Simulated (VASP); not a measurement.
Input of a VASP 6.6.1 run:

File INCAR:

```
ALGO = Normal ; DIPOL = 0.5 0.5 0.500
EDIFF = 1E-6 ; ENCUT = 520
GGA = PE ; IDIPOL = 3
ISIF = 2 ; ISMEAR = 0
KPAR = 2 ; LASPH = T
LCHARG = F ; LDIPOL = T
LREAL = F ; LWAVE = F
NBANDS = 42 ; NELM = 100
PREC = Accurate ; SIGMA = 0.05
```

The input KPOINTS:

```
k-points
0
Gamma
  10 8 1
```

Contents of POSCAR:

```
P
1.0
    3.3104324780      0.0000000000      0.0000000000
    0.0000000000      4.5577727481      0.0000000000
    0.0000000000      0.0000000000     28.4086952485
P
12
Direct
    0.5000000000      0.9137202409      0.2640036768
    0.0000000000      0.5862797591      0.2640036768
    0.5000000000      0.0862797591      0.3387434508
    0.0000000000      0.4137202409      0.3387434508
    0.0000000000      0.9137202409      0.4626301130
    0.5000000000      0.5862797591      0.4626301130
    0.0000000000      0.0862797591      0.5373698870
    0.5000000000      0.4137202409      0.5373698870
    0.5000000000      0.9137202409      0.6612565492
    0.0000000000      0.5862797591      0.6612565492
    0.5000000000      0.0862797591      0.7359963232
    0.0000000000      0.4137202409      0.7359963232
```

Potentials or basis: VASP PAW PBE potentials, release 64 (P).

Command:

```bash
$ cat potpaw_PBE.64/P/POTCAR > POTCAR
$ mpirun -np 2 vasp_std > vasp.out
```

Q: What does it give for the band gap on the k mesh?

A: 0.40 eV.

Q: Predict the largest force.

A: 0.091 eV/Å.

Forces on the atoms (eV/Å):
```
P    0.000 -0.069  0.060
P    0.000  0.069  0.060
P    0.000  0.037 -0.060
P    0.000 -0.037 -0.060
P    0.000 -0.040  0.038
P    0.000  0.040  0.038
P    0.000  0.040 -0.038
P    0.000 -0.040 -0.038
P    0.000 -0.037  0.060
P    0.000  0.037  0.060
P    0.000  0.069 -0.060
P    0.000 -0.069 -0.060
```

Run time: the PBE single point behind this (12 atoms in its input) took 4.6 min on 2 MPI ranks of Intel Xeon 6975P-C (Granite Rapids). The host was shared with other jobs, which can slow a run.
